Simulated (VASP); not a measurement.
# C (Fd-3m) in VASP: notebook

The runs below take C through single point, with r2SCAN.

Program: VASP 6.6.1. These are calculated values, not measurements. Logs are shortened: lines on timing, memory, paths and dates and some standing lists are left out, and cuts for length are marked.

**1. The cell of the first run**

It takes space group Fd-3m (No. 227, cubic). The conventional cell has a = 3.567 Å, b = 3.567 Å, c = 3.567 Å, α = 90.00°, β = 90.00°, γ = 90.00°. C (site symmetry -43m) has 4 C at 1.54 Å within 2.1 Å.

**2. Single point, r2SCAN**

Contents of POSCAR:

```
C
1.0
    0.0000000000      1.7834400000      1.7834400000
    1.7834400000      0.0000000000      1.7834400000
    1.7834400000      1.7834400000      0.0000000000
C
2
Direct
    0.5000000000      0.5000000000      0.5000000000
    0.7500000000      0.7500000000      0.7500000000
```

Contents of INCAR.step1:

```
PREC = Accurate
ENCUT = 660
ISMEAR = -1
SIGMA = 0.15
LREAL = False
LASPH = True
NELM = 120
NBANDS = 11
GGA = PE
ALGO = Normal
EDIFF = 1E-5
LWAVE = True
LCHARG = False
GGA_COMPAT = False
```

Contents of INCAR.step2:

```
PREC = Accurate
ENCUT = 660
EDIFF = 1E-6
ISMEAR = -1
SIGMA = 0.15
LREAL = False
LASPH = True
NELM = 120
ALGO = Normal
ISIF = 2
LWAVE = False
LCHARG = False
METAGGA = R2SCAN
LMIXTAU = True
NBANDS = 11
ISTART = 1
GGA_COMPAT = False
```

Contents of KPOINTS:

```
regular mesh
0
Gamma
  12 12 12
```

Potentials or basis: VASP PAW PBE potentials, release 64 (C).

Run with:

```bash
> cat potpaw_PBE.64/C/POTCAR > POTCAR
> cp INCAR.step1 INCAR
> mpirun -np 1 vasp_std > vasp.out
> cp INCAR.step2 INCAR
> mpirun -np 1 vasp_std > vasp.out
```

OUTCAR:

```text
PREC = Accurate
   ENCUT = 660
   EDIFF = 1E-6
   ISMEAR = -1
   LREAL = False
   LASPH = True
   NELM = 120
   ISIF = 2
   METAGGA = R2SCAN
   ISTART = 1

 ion  position               nearest neighbor table
   1  0.500  0.500  0.500-   2 1.54   2 1.54   2 1.54   2 1.54
   2  0.750  0.750  0.750-   1 1.54   1 1.54   1 1.54   1 1.54

  LATTYP: Found a face centered cubic cell.
 ALAT       =     3.5668800000

  Lattice vectors:

 A1 = (   0.0000000000,   1.7834400000,   1.7834400000)
 A2 = (   1.7834400000,   0.0000000000,   1.7834400000)
 A3 = (   1.7834400000,   1.7834400000,   0.0000000000)

Analysis of symmetry for initial positions (statically):
=====================================================================
 Subroutine PRICEL returns:
 Original cell was already a primitive cell.

 Routine SETGRP: Setting up the symmetry group for a
 face centered cubic supercell.

 Subroutine GETGRP returns: Found 48 space group operations
 (whereof 24 operations were pure point group operations)
 out of a pool of 48 trial point group operations.

The static configuration has the point symmetry T_d .
 The point group associated with its full space group is O_h .

Analysis of symmetry for dynamics (positions and initial velocities):
=====================================================================
 Subroutine PRICEL returns:
 Original cell was already a primitive cell.

 Routine SETGRP: Setting up the symmetry group for a
 face centered cubic supercell.

 Subroutine GETGRP returns: Found 48 space group operations
 (whereof 24 operations were pure point group operations)
 out of a pool of 48 trial point group operations.

The dynamic configuration has the point symmetry T_d .
 The point group associated with its full space group is O_h .

 Subroutine INISYM returns: Found 48 space group operations
 (whereof 24 operations are pure point group operations),
 and found     1 'primitive' translations

----------------------------------------------------------------------------------------

                                     Primitive cell

  volume of cell :      11.3450

  direct lattice vectors                    reciprocal lattice vectors
     0.000000000  1.783440000  1.783440000    -0.280357063  0.280357063  0.280357063
     1.783440000  0.000000000  1.783440000     0.280357063 -0.280357063  0.280357063
     1.783440000  1.783440000  0.000000000     0.280357063  0.280357063 -0.280357063

  length of vectors
     2.522165036  2.522165036  2.522165036     0.485592677  0.485592677  0.485592677

  position of ions in fractional coordinates (direct lattice)
     0.500000000  0.500000000  0.500000000
     0.750000000  0.750000000  0.750000000

  ion indices of the primitive-cell ions
   primitive index   ion index
                 1           1
                 2           2

----------------------------------------------------------------------------------------

 KPOINTS: regular mesh

Automatic generation of k-mesh.
 Grid dimensions read from file:
 generate k-points for:   12   12   12

 Generating k-lattice:

  Cartesian coordinates                     Fractional coordinates (reciprocal lattice)
    -0.023363089  0.023363089  0.023363089     0.083333333  0.000000000  0.000000000
     0.023363089 -0.023363089  0.023363089     0.000000000  0.083333333  0.000000000
     0.023363089  0.023363089 -0.023363089     0.000000000  0.000000000  0.083333333

  Length of vectors
     0.040466056  0.040466056  0.040466056

  Shift w.r.t. Gamma in fractional coordinates (k-lattice)
     0.000000000  0.000000000  0.000000000

 Subroutine IBZKPT returns following result:
 ===========================================

 Found     72 irreducible k-points:

 Following reciprocal coordinates:
            Coordinates               Weight
  0.000000  0.000000  0.000000      1.000000
  0.083333  0.000000  0.000000      8.000000
  0.166667  0.000000  0.000000      8.000000
  0.250000  0.000000  0.000000      8.000000
  0.333333  0.000000  0.000000      8.000000
  0.416667  0.000000  0.000000      8.000000
[... 16 lines left out ...]
  0.500000  0.166667  0.000000     24.000000
 -0.416667  0.166667  0.000000     24.000000
 [... further k-points ...]
   k-points           NKPTS =     72   k-points in BZ     NKDIM =     72   number of bands    NBANDS=     11
   number of dos      NEDOS =    301   number of ions     NIONS =      2
   total plane-waves  NPLWV =  13824
   dimension x,y,z NGX =    24 NGY =   24 NGZ =   24
   dimension x,y,z NGXF=    48 NGYF=   48 NGZF=   48
   ions per type =               2
   NGX,Y,Z   is equivalent  to a cutoff of  15.82, 15.82, 15.82 a.u.
   NGXF,Y,Z  is equivalent  to a cutoff of  31.64, 31.64, 31.64 a.u.
 SYSTEM =  unknown system
   PREC   = accura    normal or accurate (medium, high low for compatibility)
   ISTART =      1    job   : 0-new  1-cont  2-samecut
   ICHARG =      0    charge: 1-file 2-atom 10-const
   ISPIN  =      1    spin polarized calculation?
   LNONCOLLINEAR =      F non collinear calculations
   LSORBIT =      F    spin-orbit coupling
   LASPH  =      T    aspherical Exc in radial PAW
   ENCUT  =  660.0 eV  48.51 Ry    6.96 a.u.   5.28  5.28  5.28*2*pi/ulx,y,z
   NELM   =    120;   NELMIN=  2; NELMDL=  0     # of ELM steps
   EDIFF  = 0.1E-05   stopping-criterion for ELM
   LREAL  =      F    real-space projection
   EDIFFG = 0.1E-04   stopping-criterion for IOM
   NSW    =      0    number of steps for IOM
   IBRION =     -1    ionic relax: 0-MD 1-quasi-New 2-CG
   NFREE  =      0    steps in history (QN), initial steepest desc. (CG)
   ISIF   =      2    stress and relaxation
   ISYM   =      2    0-nonsym 1-usesym 2-fastsym
   POTIM  = 0.5000    time-step for ionic-motion
   TEBEG  =    0.0;   TEEND  =   0.0 temperature during run
   PSTRESS=    0.0 pullay stress
   NELECT =       8.0000    total number of electrons
   NUPDOWN=      -1.0000    fix difference up-down
   EMIN   =  10.00;   EMAX   =-10.00  energy-range for DOS
   EFERMI =   0.00;   METHOD = LEGACY
   ISMEAR =    -1;   SIGMA  =   0.15  broadening in eV -4-tet -1-fermi 0-gaus
   EFERMI_NEDOS =   21; number of points for ismear=-14 and -15
   IALGO  =     38    algorithm
   IMIX   =      4    mixing-type and parameters
     AMIX     =   0.40;   BMIX     =  1.00
     AMIX_MAG =   1.60;   BMIX_MAG =  1.00
  volume/ion in A,a.u.               =       5.67        38.28
  Fermi-wavevector in a.u.,A,eV,Ry     =   1.457146  2.753606 28.888893  2.123274
  Thomas-Fermi vector in A             =   2.573981
   LORBIT       =      0    0 simple, 1 ext, 2 COOP (PROOUT), +10 PAW based schemes
   METAGGA = R2SCAN    functional components
   LHFCALC =     F    Hartree Fock is set to
   AEXX    =    0.0000 exact exchange contribution
   IVDW    =     0    specifies the selected vdW correction
   LEPSILON=     F    determine dielectric tensor
   LRPA    =     F    only Hartree local field effects (RPA)
 non-spin polarized calculation
  energy-cutoff  :      660.00
  volume of cell :       11.35
 maximum number of plane-waves:       448
 NGX is ok and might be reduce to    24

 number of electron       8.0000000 magnetization

 Free energy of the ion-electron system (eV)
  ---------------------------------------------------
  ext. energy  EPLUGINS =         0.00000000
  ---------------------------------------------------
  free energy    TOTEN  =       -19.66904495 eV

  energy without entropy =      -19.66904492  energy(sigma->0) =      -19.66904494

 E-fermi :  11.8254     XC(G=0): -14.2562

 val. band max:        9.7081180266   @ k =   0.0000   0.0000   0.0000
 cond. band min:      14.0516627755   @ k =   0.3333   0.3333   0.0000
 fundamental gap:      4.3435447490
 Fermi energy:        11.8253703360

 k-point     1 :       0.0000    0.0000    0.0000
  band No.  band energies     occupation
      1     -12.9838      2.00000
      2       9.7081      2.00000
      3       9.7081      2.00000
      4       9.7081      2.00000
      5      15.5437      0.00000
      6      15.5437      0.00000
      7      15.5437      0.00000
      8      23.5221      0.00000
      9      30.1047      0.00000
     10      37.0964      0.00000
     11      37.0964      0.00000

 k-point     2 :       0.0833    0.0000    0.0000
  band No.  band energies     occupation
      1     -12.7833      2.00000
      2       8.3914      2.00000
      3       9.3631      2.00000
      4       9.3631      2.00000
      5      15.9959      0.00000
      6      15.9959      0.00000
      7      16.3108      0.00000
      8      23.7261      0.00000
      9      30.4485      0.00000
     10      35.0466      0.00000
     11      35.0466      0.00000

 k-point     3 :       0.1667    0.0000    0.0000
  band No.  band energies     occupation
      1     -12.1836      2.00000
      2       5.6991      2.00000
      3       8.6167      2.00000
      4       8.6167      2.00000
      5      16.9759      0.00000
      6      16.9759      0.00000
      7      17.4456      0.00000
      8      24.3141      0.00000
      9      31.1664      0.00000
     10      33.4072      0.00000
     11      33.4072      0.00000

 k-point     4 :       0.2500    0.0000    0.0000
  band No.  band energies     occupation
      1     -11.1946      2.00000
      2       2.7033      2.00000
      3       7.8490      2.00000
      4       7.8490      2.00000
      5      17.8858      0.00000
      6      17.8858      0.00000
      7      18.1896      0.00000
      8      25.1322      0.00000
      9      31.6023      0.00000
     10      33.0010      0.00000
     11      33.0010      0.00000

 k-point     5 :       0.3333    0.0000    0.0000
  band No.  band energies     occupation
      1      -9.8410      2.00000
      2      -0.2172      2.00000
      3       7.2408      2.00000
      4       7.2408      2.00000
      5      18.3983      0.00000
      6      18.3983      0.00000
      7      18.5864      0.00000
      8      25.8762      0.00000
      9      31.8361      0.00000
     10      33.9201      0.00000
     11      33.9201      0.00000
[... 211 lines left out ...]
 k-point    21 :       0.3333    0.1667    0.0000
  band No.  band energies     occupation
      1     -10.0845      2.00000
      2       2.0252      2.00000
      3       5.6427      2.00000
      4       6.0445      2.00000
      5      16.0060      0.00000
      6      21.0215      0.00000
      7      21.1659      0.00000
      8      22.1008      0.00000
      9      31.6645      0.00000
     10      32.6843      0.00000
     11      37.8420      0.00000

 k-point    22 :       0.4167    0.1667    0.0000
  band No.  band energies     occupation
      1      -8.6367      2.00000
      2      -0.6514      2.00000
      3       5.1549      2.00000
      4       5.4114      2.00000
      5      16.7055      0.00000
      6      21.2960      0.00000
      7      21.3395      0.00000
      8      23.0958      0.00000
      9      32.0187      0.00000
     10      33.3865      0.00000
     11      38.3471      0.00000

 k-point    23 :       0.5000    0.1667    0.0000
  band No.  band energies     occupation
      1      -7.0161      2.00000
      2      -2.9680      2.00000
      3       4.4008      2.00000
      4       5.5025      2.00000
      5      17.1513      0.00000
      6      20.9970      0.00000
      7      21.4435      0.00000
      8      24.8298      0.00000
      9      31.0215      0.00000
     10      34.8881      0.00000
     11      37.5529      0.00000

 k-point    24 :      -0.4167    0.1667    0.0000
  band No.  band energies     occupation
      1      -6.5914      2.00000
      2      -3.4836      2.00000
      3       3.8915      2.00000
      4       5.9011      2.00000
      5      17.6110      0.00000
      6      20.4709      0.00000
      7      21.4212      0.00000
      8      26.0897      0.00000
      9      30.2634      0.00000
     10      34.9767      0.00000
     11      35.6976      0.00000

 [... further k-points ...]

------------------------ aborting loop because EDIFF is reached ----------------------------------------

  FORCE on cell =-STRESS in cart. coord.  units (eV):
  Direction    XX          YY          ZZ          XY          YZ          ZX
  --------------------------------------------------------------------------------------
  -------------------------------------------------------------------------------------
  Total       -0.1665088     -0.1665088     -0.1665088      0.0000000      0.0000000      0.0000000
  in kB      -23.5148505    -23.5148505    -23.5148505      0.0000000      0.0000000      0.0000000
  external PRESSURE =     -23.5148505 kB  Pullay stress =       0.0000000 kB

 VOLUME and BASIS-vectors are now :
 -----------------------------------------------------------------------------
  energy-cutoff  :      660.00
  volume of cell :       11.35
      direct lattice vectors                 reciprocal lattice vectors
     0.000000000  1.783440000  1.783440000    -0.280357063  0.280357063  0.280357063
     1.783440000  0.000000000  1.783440000     0.280357063 -0.280357063  0.280357063
     1.783440000  1.783440000  0.000000000     0.280357063  0.280357063 -0.280357063

 POSITION                                       TOTAL-FORCE (eV/Angst)
 -----------------------------------------------------------------------------------
      1.78344      1.78344      1.78344         0.000000      0.000000      0.000000
      2.67516      2.67516      2.67516        -0.000000     -0.000000     -0.000000
 -----------------------------------------------------------------------------------
    total drift:                                0.000000      0.000000      0.000000

  FREE ENERGIE OF THE ION-ELECTRON SYSTEM (eV)
  ---------------------------------------------------
  free  energy   TOTEN  =       -19.6690449487 eV

  energy  without entropy=      -19.6690449235  energy(sigma->0) =      -19.66904494
```

Run time: 34 s. Hardware: 1 thread of Intel Xeon 8481C, shared host; peak memory 0.14 GiB.

Results:

| Property | Result |
| --- | --- |
| Free energy | -19.6690 eV |
| Pressure | -2.4 GPa |
| Band gap on the k mesh | 4.34 eV (least direct gap 5.84 eV) |

Levels at points of the mesh, in eV from the valence-band top:
```csv
k point,band 1,band 2,band 3,band 4,band 5,band 6,band 7,band 8,band 9
"(0.00, 0.00, 0.00)",-22.69,0.00,0.00,0.00,5.84,5.84,5.84,13.81,20.40
"(0.50, 0.00, 0.00)",-16.75,-14.04,-2.98,-2.98,8.88,8.88,9.13,16.70,23.20
"(0.50, 0.50, 0.00)",-13.59,-13.59,-6.66,-6.66,5.00,5.00,17.87,17.87,24.61
```

Caveat: the PAW data sets were made with another functional, which shifts forces and pressure a little.

**3. Single point, r2SCAN**

POSCAR is that of step 2.

Contents of INCAR.step1:

```
ALGO = Normal
EDIFF = 1E-5
ENCUT = 660
GGA = PE
GGA_COMPAT = F
ISMEAR = -1
LASPH = T
LCHARG = F
LREAL = F
LWAVE = T
NBANDS = 11
NELM = 120
PREC = Accurate
SIGMA = 0.01
```

Contents of INCAR.step2:

```
ALGO = Normal
EDIFF = 1E-6
ENCUT = 660
GGA_COMPAT = F
ISIF = 2
ISMEAR = -1
ISTART = 1
LASPH = T
LCHARG = F
LMIXTAU = T
LREAL = F
LWAVE = F
METAGGA = R2SCAN
NBANDS = 11
NELM = 120
PREC = Accurate
SIGMA = 0.01
```

Contents of KPOINTS:

```
k-points
0
Gamma
  12 12 12
```

Potentials or basis: VASP PAW PBE potentials, release 64 (C).

Run with:

```bash
> cat potpaw_PBE.64/C/POTCAR > POTCAR
> cp INCAR.step1 INCAR
> mpirun -np 1 vasp_std > vasp.out
> cp INCAR.step2 INCAR
> mpirun -np 1 vasp_std > vasp.out
```

Run time: 29 s. Hardware: 1 thread of Intel Xeon 8481C, shared host; peak memory 0.14 GiB.

It converged, with:

```yaml
Free_energy: -19.6690 eV
Pressure: -2.4 GPa
Band_gap_on_the_k_mesh: 4.34 eV (least direct gap 5.84 eV)
```

Levels at points of the mesh, in eV from the valence-band top:
| k point | band 1 | band 2 | band 3 | band 4 | band 5 | band 6 | band 7 | band 8 |
| --- | --- | --- | --- | --- | --- | --- | --- | --- |
| (0.00, 0.00, 0.00) | -22.69 | 0.00 | 0.00 | 0.00 | 5.84 | 5.84 | 5.84 | 13.81 |
| (0.50, 0.00, 0.00) | -16.75 | -14.04 | -2.98 | -2.98 | 8.88 | 8.88 | 9.13 | 16.70 |
| (0.50, 0.50, 0.00) | -13.59 | -13.59 | -6.66 | -6.66 | 5.00 | 5.00 | 17.87 | 17.87 |

Caveat: the PAW data sets were made with another functional, which shifts forces and pressure a little. A k mesh can miss the band edges.
